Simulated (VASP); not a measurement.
Wanted: the native input for a VASP 6.6.1 run.

```
Task                   : single point
Functional             : r2SCAN
Potentials or basis    : VASP PAW PBE potentials, release 64 (Ge_d, Si)
Cutoff                 : 520 eV
k mesh                 : 3 × 3 × 2
Occupations            : fermi-dirac, width 0.146 eV
Spin                   : no spin polarisation
Dipole correction      : no
Further INCAR settings : LREAL = Auto; ALGO = Normal; EDIFF = 1e-07; NBANDS = 86
```

The system is SiGe.

```
Ge Si
1.0
     7.81287    0.00000    0.00000
    -3.90644    6.76615    0.00000
     0.00000    0.00000    6.44781
Ge Si
8 8
Direct
  0.16941 0.33126 0.00188
  0.33625 0.17056 0.49686
  0.15619 0.83060 0.99795
  0.34112 0.67320 0.50599
  0.65819 0.33740 0.99505
  0.83470 0.17079 0.51056
  0.67338 0.83706 0.00463
  0.83968 0.65632 0.49880
  0.16755 0.34563 0.37094
  0.32116 0.17433 0.86191
  0.17775 0.82500 0.36435
  0.33074 0.66030 0.87026
  0.64921 0.32111 0.37207
  0.84279 0.16701 0.89053
  0.65887 0.83101 0.37439
  0.82885 0.65702 0.87030
```

The input as run:

POSCAR

```
SiGe
1.0
    7.8128746117      0.0000000001      0.0000000000
   -3.9064373059      6.7661478903      0.0000000000
    0.0000000000      0.0000000000      6.4478110316
Ge Si
8 8
Direct
    0.1694118762      0.3312559874      0.0018758304
    0.3362536246      0.1705562779      0.4968573031
    0.1561874808      0.8306049603     -0.0020504633
    0.3411211609      0.6732031392      0.5059903251
    0.6581906781      0.3374008427     -0.0049519131
    0.8346980401      0.1707917147      0.5105631948
    0.6733816396      0.8370576718      0.0046302536
    0.8396776267      0.6563174604      0.4987954802
    0.1675458383      0.3456253156      0.3709438736
    0.3211614975      0.1743310993      0.8619111157
    0.1777526642      0.8250019199      0.3643462857
    0.3307446671      0.6603043670      0.8702644933
    0.6492083104      0.3211146187      0.3720713880
    0.8427914744      0.1670084690      0.8905309060
    0.6588682838      0.8310063704      0.3743912451
    0.8288539671      0.6570188935      0.8703004745
```

INCAR.step1

```
SYSTEM = SiGe
PREC     = Accurate       ! precision mode
ENCUT    = 520            ! plane-wave cutoff, eV
ISMEAR   = -1             ! smearing method
SIGMA    = 0.146          ! smearing width, eV
LREAL    = Auto         
LASPH    = .TRUE.         ! aspherical terms in the spheres
NELM     = 80             ! most SCF steps
NBANDS   = 86             ! bands
GGA      = PE             ! functional
ALGO     = Normal         ! electronic algorithm
EDIFF    = 1E-4           ! SCF threshold, eV
LWAVE    = .TRUE.         ! write WAVECAR
LCHARG   = .FALSE.        ! write CHGCAR
```

INCAR.step2

```
SYSTEM = SiGe
PREC     = Accurate       ! precision mode
ENCUT    = 520            ! plane-wave cutoff, eV
EDIFF    = 1E-7           ! SCF threshold, eV
ISMEAR   = -1             ! smearing method
SIGMA    = 0.146          ! smearing width, eV
LREAL    = Auto         
LASPH    = .TRUE.         ! aspherical terms in the spheres
NELM     = 80             ! most SCF steps
ALGO     = Normal         ! electronic algorithm
ISIF     = 2              ! what is computed and relaxed
LWAVE    = .FALSE.        ! write WAVECAR
LCHARG   = .FALSE.        ! write CHGCAR
METAGGA  = R2SCAN         ! meta-GGA
LMIXTAU  = .TRUE.       
NBANDS   = 86             ! bands
ISTART   = 1
```

KPOINTS

```
regular mesh
0
G
  3 3 2
  0 0 0
```

Potentials or basis: VASP PAW PBE potentials, release 64 (Ge_d, Si).

Run with:

```console
$ cat potpaw_PBE.64/Ge_d/POTCAR potpaw_PBE.64/Si/POTCAR > POTCAR
$ cp INCAR.step1 INCAR
$ mpirun -np 1 vasp_std > vasp.out
$ cp INCAR.step2 INCAR
$ mpirun -np 1 vasp_std > vasp.out
```

It gave:

The pressure is 0.5 GPa. The largest force is 1.962 eV/Å and the band gap on the k mesh is 0.38 eV.

Caveat: the k points lie up to 0.49 Å⁻¹ apart; the atoms stand as in a frame of molecular dynamics; the structure was generated, so it needn't be the stable form of SiGe; semilocal functionals underestimate gaps, and a narrow one can read as zero; the PAW data sets were made with another functional, which shifts forces and pressure a little.

Run time: 12 min on 1 thread of Intel(R) Xeon(R) 6975P-C (Granite Rapids), with other jobs on the host, peak memory 0.56 GiB.
